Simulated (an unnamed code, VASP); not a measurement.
**Ca2Al2O: VASP beside the unnamed code**

The input INCAR:

```
SYSTEM = Ca2Al2O
  PREC = Accurate
  ENCUT = 520
  EDIFF = 1E-6
  ISMEAR = 0
  SIGMA = 0.1
  LREAL = .FALSE.
  LASPH = .TRUE.
  NELM = 80
  ALGO = Fast
  ISIF = 2
  LWAVE = .FALSE.
  LCHARG = .FALSE.
  GGA = PE
  NBANDS = 24
```

The input KPOINTS:

```
regular mesh
0
G
  4 4 4
  0 0 0
```

POSCAR

```
Ca2Al2O
1.0
    4.0912299500      0.0000000000      0.0000000000
    0.0000000000      4.0912299500      0.0000000000
    0.0000000000      0.0000000000      6.0519115900
Ca Al O
2 2 1
Direct
    0.5000000000      0.0000000000      0.2888350800
    0.0000000000      0.5000000000      0.2888350800
    0.5000000000      0.0000000000      0.7951302700
    0.0000000000      0.5000000000      0.7951302700
    0.5000000000      0.5000000000      0.2064830200
```

Input for the unnamed code:

```yaml
crystal:
  lattice:
    - [4.09122995, 0.0, 0.0]
    - [0.0, 4.09122995, 0.0]
    - [0.0, 0.0, 6.05191159]
  atoms:
    - { symbol: Ca, position: [0.5, 0.0, 0.28883508] }
    - { symbol: Ca, position: [0.0, 0.5, 0.28883508] }
    - { symbol: Al, position: [0.5, 0.0, 0.79513027] }
    - { symbol: Al, position: [0.0, 0.5, 0.79513027] }
    - { symbol: O, position: [0.5, 0.5, 0.20648302] }
basis:
  ecutwfc: 420
kpoints:
  mp_grid: { grid: [4, 4, 4] }
hamiltonian:
  xc: pbe
scf:
  occupations: { method: gaussian, width: 0.1 }
  lower_state_search: "off"
output:
  forces: true
  stress: true
  eigenvalues: true
```

Alike in both runs: task single point; functional PBE; k mesh 4 × 4 × 4; occupations gaussian, width 0.1 eV; no spin polarisation.

|  | VASP | unnamed code |
| --- | --- | --- |
| version | VASP 6.6.1 | unnamed code |
| potentials or method | VASP PAW PBE potentials, release 64 (Ca_sv, Al, O) | scalar-relativistic, plane waves, PAW |
| plane-wave cutoff (eV) | 520 | 420 |
| valence electrons in the cell | 32 | 32 |

VASP gave:

```
gap on the k mesh at the Fermi level (eV)                     : none
pressure (GPa)                                                : 11.0
traceless stress, the component that is largest in VASP (GPa) : -2.63
rms of the force components (eV/Å)                            : 0.231
```

**Question.** Which values does the unnamed code return?

**Answer.** gap on the k mesh at the Fermi level (eV): none; pressure (GPa): 10.6; traceless stress, the component that is largest in VASP (GPa): -2.32; rms of the force components (eV/Å): 0.214.

Atom by atom the forces differ by 0.026 eV/Å (rms over components). A gap of «none» marks a metal or a gap that the smearing closes. The functional is the same, so the differences come from potentials, cutoffs and numerics.

The k mesh is coarse, so the values compare programs but aren't converged.

Cost of the runs:

|  | VASP | unnamed code |
| --- | --- | --- |
| wall time | not given | 7.5 s |
| run on | 1 core | 1 thread |
| processor | virtual AMD Turin | Intel Xeon at 2.5 GHz (Skylake/Cascade Lake) |
| launch command | `mpirun -np 1 vasp_std > vasp.out` | `dft run input.yaml --threads 1 --pin off --max-ram 2560MiB --backend cpu --events-out ev --progress --plain --runs-dir out` |

Each time is that of a single run on a shared host, so it is rough. A time includes anything else that the run computed. The unnamed code was a development build.
